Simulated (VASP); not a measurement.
# Zr in VASP: single point with PBEsol

Aim: the single point of Zr with PBEsol.

Everything below comes from runs of VASP 6.6.1. Logs are shortened: lines on timing, memory, paths and dates and some standing lists are left out, and cuts for length are marked.

**1. The cell of the first run**

The cell holds a slab with vacuum, 3 atoms: a = 3.141 Å, b = 3.141 Å, c = 25.426 Å, α = 90.00°, β = 90.00°, γ = 120.00°.

**2. Single point, PBEsol**

Contents of INCAR:

```
ALGO     = Normal         # electronic algorithm
DIPOL    = 0.5 0.5 0.375
EDIFF    = 1E-6           # SCF threshold, eV
ENCUT    = 400            # plane-wave cutoff, eV
GGA      = PS             # functional
GGA_COMPAT= F            
IDIPOL   = 3            
ISIF     = 2              # what is computed and relaxed
ISMEAR   = 1              # smearing method
LASPH    = T              # aspherical terms in the spheres
LCHARG   = F              # write CHGCAR
LDIPOL   = T            
LREAL    = F              # projectors in reciprocal space
LWAVE    = F              # write WAVECAR
NBANDS   = 25             # bands
NELM     = 120            # most SCF steps
NELMDL   = -8           
PREC     = Accurate       # precision mode
SIGMA    = 0.1            # smearing width, eV
```

Contents of KPOINTS:

```
k-points
0
Gamma
  12 12 1
```

Contents of POSCAR:

```
Zr
1.0
    3.1405517450      0.0000000000      0.0000000000
   -1.5702758725      2.7197975931      0.0000000000
    0.0000000000      0.0000000000     25.4255131606
Zr
3
Direct
    0.3333333333      0.6666666667      0.2753140106
    0.6666666667      0.3333333333      0.3725786415
    0.3333333333      0.6666666667      0.4760302415
```

Potentials or basis: VASP PAW PBE potentials, release 64 (Zr_sv).

Command:

```sh
$ cat potpaw_PBE.64/Zr_sv/POTCAR > POTCAR
$ mpirun -np 1 vasp_std > vasp.out
```

OUTCAR:

```text
EDIFF = 1E-6
   ENCUT = 400
   GGA = PS
   ISIF = 2
   ISMEAR = 1
   LASPH = T
   LREAL = F
   NELM = 120
   NELMDL = -8
   PREC = Accurate

 ion  position               nearest neighbor table
   1  0.333  0.667  0.275-   2 3.07   2 3.07   2 3.07
   2  0.667  0.333  0.373-   1 3.07   1 3.07   1 3.07   3 3.19   3 3.19   3 3.19
   3  0.333  0.667  0.476-   2 3.19   2 3.19   2 3.19

  LATTYP: Found a hexagonal cell.
 ALAT       =     3.1405517450
 C/A-ratio  =     8.0958746186

  Lattice vectors:

 A1 = (   3.1405517450,   0.0000000000,   0.0000000000)
 A2 = (  -1.5702758725,   2.7197975931,   0.0000000000)
 A3 = (   0.0000000000,   0.0000000000,  25.4255131606)

Analysis of symmetry for initial positions (statically):
=====================================================================
 Subroutine PRICEL returns:
 Original cell was already a primitive cell.

 Routine SETGRP: Setting up the symmetry group for a
 hexagonal supercell.

 Subroutine GETGRP returns: Found  6 space group operations
 (whereof  6 operations were pure point group operations)
 out of a pool of 24 trial point group operations.

The static configuration has the point symmetry C_3v.

Analysis of symmetry for dynamics (positions and initial velocities):
=====================================================================
 Subroutine PRICEL returns:
 Original cell was already a primitive cell.

 Routine SETGRP: Setting up the symmetry group for a
 hexagonal supercell.

 Subroutine GETGRP returns: Found  6 space group operations
 (whereof  6 operations were pure point group operations)
 out of a pool of 24 trial point group operations.

The dynamic configuration has the point symmetry C_3v.

 Subroutine INISYM returns: Found  6 space group operations
 (whereof  6 operations are pure point group operations),
 and found     1 'primitive' translations

----------------------------------------------------------------------------------------

                                     Primitive cell

  volume of cell :     217.1762

  direct lattice vectors                    reciprocal lattice vectors
     3.140551745  0.000000000  0.000000000     0.318415387  0.183837210  0.000000000
    -1.570275872  2.719797593  0.000000000     0.000000000  0.367674419  0.000000000
     0.000000000  0.000000000 25.425513161     0.000000000  0.000000000  0.039330573

  length of vectors
     3.140551745  3.140551745 25.425513161     0.367674419  0.367674419  0.039330573

  position of ions in fractional coordinates (direct lattice)
     0.333333333  0.666666667  0.275314011
     0.666666667  0.333333333  0.372578641
     0.333333333  0.666666667  0.476030241

  ion indices of the primitive-cell ions
   primitive index   ion index
                 1           1
                 2           2
                 3           3

----------------------------------------------------------------------------------------

 KPOINTS: k-points

Automatic generation of k-mesh.
 Grid dimensions read from file:
 generate k-points for:   12   12    1

 Generating k-lattice:

  Cartesian coordinates                     Fractional coordinates (reciprocal lattice)
     0.026534616  0.015319767  0.000000000     0.083333333  0.000000000  0.000000000
     0.000000000  0.030639535  0.000000000     0.000000000  0.083333333  0.000000000
     0.000000000  0.000000000  0.039330573     0.000000000  0.000000000  1.000000000

  Length of vectors
     0.030639535  0.030639535  0.039330573

  Shift w.r.t. Gamma in fractional coordinates (k-lattice)
     0.000000000  0.000000000  0.000000000

 Subroutine IBZKPT returns following result:
 ===========================================

 Found     19 irreducible k-points:

 Following reciprocal coordinates:
            Coordinates               Weight
  0.000000  0.000000  0.000000      1.000000
  0.083333  0.000000  0.000000      6.000000
  0.166667  0.000000  0.000000      6.000000
  0.250000  0.000000  0.000000      6.000000
  0.333333  0.000000  0.000000      6.000000
  0.416667  0.000000  0.000000      6.000000
[... 11 lines left out ...]
  0.333333  0.250000  0.000000     12.000000
  0.333333  0.333333  0.000000      2.000000
   k-points           NKPTS =     19   k-points in BZ     NKDIM =     19   number of bands    NBANDS=     25
   number of dos      NEDOS =    301   number of ions     NIONS =      3
   total plane-waves  NPLWV =  67200
   dimension x,y,z NGX =    20 NGY =   20 NGZ =  168
   dimension x,y,z NGXF=    40 NGYF=   40 NGZF=  336
   ions per type =               3
   NGX,Y,Z   is equivalent  to a cutoff of  10.59, 10.59, 10.98 a.u.
   NGXF,Y,Z  is equivalent  to a cutoff of  21.17, 21.17, 21.97 a.u.
 SYSTEM =  unknown system
   PREC   = accura    normal or accurate (medium, high low for compatibility)
   ISTART =      0    job   : 0-new  1-cont  2-samecut
   ICHARG =      2    charge: 1-file 2-atom 10-const
   ISPIN  =      1    spin polarized calculation?
   LNONCOLLINEAR =      F non collinear calculations
   LSORBIT =      F    spin-orbit coupling
   LASPH  =      T    aspherical Exc in radial PAW
   ENCUT  =  400.0 eV  29.40 Ry    5.42 a.u.   5.12  5.12 41.46*2*pi/ulx,y,z
   NELM   =    120;   NELMIN=  2; NELMDL= -8     # of ELM steps
   EDIFF  = 0.1E-05   stopping-criterion for ELM
   LREAL  =      F    real-space projection
   EDIFFG = 0.1E-04   stopping-criterion for IOM
   NSW    =      0    number of steps for IOM
   IBRION =     -1    ionic relax: 0-MD 1-quasi-New 2-CG
   NFREE  =      0    steps in history (QN), initial steepest desc. (CG)
   ISIF   =      2    stress and relaxation
   ISYM   =      2    0-nonsym 1-usesym 2-fastsym
   POTIM  = 0.5000    time-step for ionic-motion
   TEBEG  =    0.0;   TEEND  =   0.0 temperature during run
   PSTRESS=    0.0 pullay stress
   NELECT =      36.0000    total number of electrons
   NUPDOWN=      -1.0000    fix difference up-down
   EMIN   =  10.00;   EMAX   =-10.00  energy-range for DOS
   EFERMI =   0.00;   METHOD = LEGACY
   ISMEAR =     1;   SIGMA  =   0.10  broadening in eV -4-tet -1-fermi 0-gaus
   EFERMI_NEDOS =   21; number of points for ismear=-14 and -15
   IALGO  =     38    algorithm
   IMIX   =      4    mixing-type and parameters
     AMIX     =   0.40;   BMIX     =  1.00
     AMIX_MAG =   1.60;   BMIX_MAG =  1.00
  volume/ion in A,a.u.               =      72.39       488.53
  Fermi-wavevector in a.u.,A,eV,Ry     =   0.899301  1.699432 11.003598  0.808742
  Thomas-Fermi vector in A             =   2.022117
   LORBIT       =      0    0 simple, 1 ext, 2 COOP (PROOUT), +10 PAW based schemes
   GGA     = PS    functional components
   LHFCALC =     F    Hartree Fock is set to
   AEXX    =    0.0000 exact exchange contribution
   IVDW    =     0    specifies the selected vdW correction
   LEPSILON=     F    determine dielectric tensor
   LRPA    =     F    only Hartree local field effects (RPA)
 non-spin polarized calculation
 Methfessel and Paxton  Order N= 1 SIGMA  =   0.10
  energy-cutoff  :      400.00
  volume of cell :      217.18
 maximum number of plane-waves:      3969
   NGX = 11   NGY = 11   NGZ = 83

 dipolmoment           0.000000      0.000000      0.008027 electrons x Angstroem

 number of electron      36.0000000 magnetization

 dipolmoment           0.000000      0.000000     -0.008458 electrons x Angstroem

 Free energy of the ion-electron system (eV)
  ---------------------------------------------------
  ext. energy  EPLUGINS =         0.00000000
  ---------------------------------------------------
  free energy    TOTEN  =       -25.33552431 eV

  energy without entropy =      -25.33339540  energy(sigma->0) =      -25.33481467

 E-fermi :  -0.0469     XC(G=0):  -4.2973

 val. band max:       -0.0507610994   @ k =   0.2500   0.0000   0.0000
 cond. band min:      -0.0139391811   @ k =   0.0833   0.0000   0.0000
 fundamental gap:      0.0368219183
 Fermi energy:        -0.0469296458

 k-point     1 :       0.0000    0.0000    0.0000
  band No.  band energies     occupation
      1     -48.6783      2.00000
      2     -48.6470      2.00000
      3     -48.2437      2.00000
      4     -27.0460      2.00000
      5     -26.7874      2.00000
      6     -26.2446      2.00000
[... 17 lines left out ...]
     24       1.4819     -0.00000
     25       1.4819     -0.00000

 k-point     2 :       0.0833    0.0000    0.0000
  band No.  band energies     occupation
      1     -48.6702      2.00000
      2     -48.6386      2.00000
      3     -48.2364      2.00000
      4     -27.0277      2.00000
      5     -26.7825      2.00000
      6     -26.3106      2.00000
[... 17 lines left out ...]
     24       1.4046     -0.00000
     25       1.6560     -0.00000

 k-point     3 :       0.1667    0.0000    0.0000
  band No.  band energies     occupation
      1     -48.6479      2.00000
      2     -48.6157      2.00000
      3     -48.2163      2.00000
      4     -26.9781      2.00000
      5     -26.7736      2.00000
      6     -26.4840      2.00000
[... 17 lines left out ...]
     24       1.7701     -0.00000
     25       2.1530      0.00000

 k-point     4 :       0.2500    0.0000    0.0000
  band No.  band energies     occupation
      1     -48.6173      2.00000
      2     -48.5841      2.00000
      3     -48.1887      2.00000
      4     -26.9221      2.00000
      5     -26.7811      2.00000
      6     -26.6952      2.00000
[... 17 lines left out ...]
     24       2.4412      0.00000
     25       2.5908      0.00000
[... 337 lines left out ...]
 k-point    17 :       0.2500    0.2500    0.0000
  band No.  band energies     occupation
      1     -48.5559      2.00000
      2     -48.5200      2.00000
      3     -48.1330      2.00000
      4     -27.0090      2.00000
      5     -26.9610      2.00000
      6     -26.8448      2.00000
[... 17 lines left out ...]
     24       2.9372      0.00000
     25       3.1953      0.00000

 k-point    18 :       0.3333    0.2500    0.0000
  band No.  band energies     occupation
      1     -48.5445      2.00000
      2     -48.5082      2.00000
      3     -48.1227      2.00000
      4     -27.0119      2.00000
      5     -26.9758      2.00000
      6     -26.8405      2.00000
[... 17 lines left out ...]
     24       3.4240      0.00000
     25       3.5336      0.00000

 k-point    19 :       0.3333    0.3333    0.0000
  band No.  band energies     occupation
      1     -48.5404      2.00000
      2     -48.5038      2.00000
      3     -48.1190      2.00000
      4     -26.9340      2.00000
      5     -26.8906      2.00000
      6     -26.8536      2.00000
[... 17 lines left out ...]
     24       3.5120      0.00000
     25       3.5660      0.00000

------------------------ aborting loop because EDIFF is reached ----------------------------------------

 vacuum level on the upper side and lower side of the slab       (xc-potential included)        -0.257        -0.068

  FORCE on cell =-STRESS in cart. coord.  units (eV):
  Direction    XX          YY          ZZ          XY          YZ          ZX
  --------------------------------------------------------------------------------------
  -------------------------------------------------------------------------------------
  Total       -1.5601166     -1.5601166     -0.9662770     -0.0000000     -0.0000000      0.0000000
  in kB      -11.5094711    -11.5094711     -7.1285296     -0.0000000     -0.0000000      0.0000000
  external PRESSURE =     -10.0491573 kB  Pullay stress =       0.0000000 kB

 VOLUME and BASIS-vectors are now :
 -----------------------------------------------------------------------------
  energy-cutoff  :      400.00
  volume of cell :      217.18
      direct lattice vectors                 reciprocal lattice vectors
     3.140551745  0.000000000  0.000000000     0.318415387  0.183837210  0.000000000
    -1.570275872  2.719797593  0.000000000     0.000000000  0.367674419  0.000000000
     0.000000000  0.000000000 25.425513161     0.000000000  0.000000000  0.039330573

 POSITION                                       TOTAL-FORCE (eV/Angst)
 -----------------------------------------------------------------------------------
     -0.00000      1.81320      7.00000         0.000000     -0.000000     -0.029057
      1.57028      0.90660      9.47300         0.000000     -0.000000      0.376766
     -0.00000      1.81320     12.10331        -0.000000      0.000000     -0.347709
 -----------------------------------------------------------------------------------
    total drift:                                0.000000     -0.000000      0.000227

  FREE ENERGIE OF THE ION-ELECTRON SYSTEM (eV)
  ---------------------------------------------------
  free  energy   TOTEN  =       -25.3355243092 eV

  energy  without entropy=      -25.3333954000  energy(sigma->0) =      -25.33481467

 vacuum level on the upper side and lower side of the slab         3.985         4.169
```

It took 3 min on 1 thread of Intel Xeon 8481C, shared host; peak memory 0.26 GiB.

What came out:

```yaml
Free_energy: -25.3355 eV
Largest_force: 0.377 eV/Å
Band_gap_on_the_k_mesh: zero (bands 18 and 19 overlap by 0.89 eV)
```

Forces on the atoms (eV/Å):
```
Zr   0.000  0.000 -0.029
Zr   0.000  0.000  0.377
Zr   0.000  0.000 -0.348
```

Levels at points of the mesh, in eV from the Fermi level:
| k point | band 14 | band 15 | band 16 | band 17 | band 18 | band 19 | band 20 | band 21 | band 22 | band 23 |
| --- | --- | --- | --- | --- | --- | --- | --- | --- | --- | --- |
| (0.00, 0.00, 0.00) | -3.86 | -3.07 | -0.08 | 0.09 | 0.68 | 1.05 | 1.05 | 1.14 | 1.14 | 1.19 |
| (0.50, 0.00, 0.00) | -2.53 | -2.34 | -1.51 | -0.95 | -0.04 | 1.29 | 1.39 | 1.60 | 2.19 | 2.75 |

Caveat: the PAW data sets were made with another functional, which shifts forces and pressure a little.

The gap in the log of VASP goes by the Fermi energy; the results here count the filled bands.